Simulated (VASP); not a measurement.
Wanted: the native input for a VASP 6.6.1 run.

* Task: single point
* Functional: r2SCAN
* Potentials or basis: VASP PAW PBE potentials, release 64 (Ga_d, N)
* Cutoff: 520 eV
* k mesh: 12 × 12 × 6
* Occupations: gaussian, width 0.01 eV
* Spin: no spin polarisation
* Dipole correction: no
* Further INCAR settings: ALGO = Normal; EDIFF = 1e-06; NBANDS = 26

GaN:

```xyz
4
Lattice="3.0488 0.0000 0.0000 -1.5244 2.6404 0.0000 0.0000 0.0000 5.1836" Properties=species:S:1:pos:R:3 pbc="T T T"
Ga    0.0000    1.7602    0.0175
Ga    1.5244    0.8801    2.6093
N     0.0000    1.7602    1.9264
N     1.5244    0.8801    4.5182
```

This cell differs from its parent crystal: biaxial xy strain -4.2%.

One way to write it, as run:

POSCAR

```
GaN
1.0
    3.0488206689      0.0000000000      0.0000000000
   -1.5244103345      2.6403561509      0.0000000000
    0.0000000000      0.0000000000      5.1836255286
Ga N
2 2
Direct
    0.3333333333      0.6666666667      0.0033708832
    0.6666666667      0.3333333333      0.5033708832
    0.3333333333      0.6666666667      0.3716291168
    0.6666666667      0.3333333333      0.8716291168
```

INCAR.step1

```
SYSTEM = GaN
PREC = Accurate
ENCUT = 520
ISMEAR = 0
SIGMA = 0.01
LREAL = .FALSE.
LASPH = .TRUE.
NELM = 100
NBANDS = 26
GGA = PE
ALGO = Normal
EDIFF = 1E-4
LWAVE = .TRUE.
LCHARG = .FALSE.
```

INCAR.step2

```
SYSTEM = GaN
PREC = Accurate
ENCUT = 520
EDIFF = 1E-6
ISMEAR = 0
SIGMA = 0.01
LREAL = .FALSE.
LASPH = .TRUE.
NELM = 100
ALGO = Normal
ISIF = 2
LWAVE = .FALSE.
LCHARG = .FALSE.
METAGGA = R2SCAN
LMIXTAU = .TRUE.
NBANDS = 26
ISTART = 1
```

KPOINTS

```
regular mesh
0
G
  12 12 6
  0 0 0
```

Potentials or basis: VASP PAW PBE potentials, release 64 (Ga_d, N).

Run with:

```console
$ cat potpaw_PBE.64/Ga_d/POTCAR potpaw_PBE.64/N/POTCAR > POTCAR
$ cp INCAR.step1 INCAR
$ mpirun -np 1 vasp_std > vasp.out
$ cp INCAR.step2 INCAR
$ mpirun -np 1 vasp_std > vasp.out
```

Results of the run:

```yaml
Pressure: 21.6 GPa
Largest_force: 0.020 eV/Å
Band_gap_on_the_k_mesh: 2.69 eV
```

Caveat: the cell differs from its parent crystal (biaxial xy strain -4.2%); the stress differs along the axes, from 12 to 27 GPa; the PAW data sets were made with another functional, which shifts forces and pressure a little.

Run time: 8 min on 1 thread of Intel Xeon 8259CL, with other jobs on the host, peak memory 0.21 GiB.
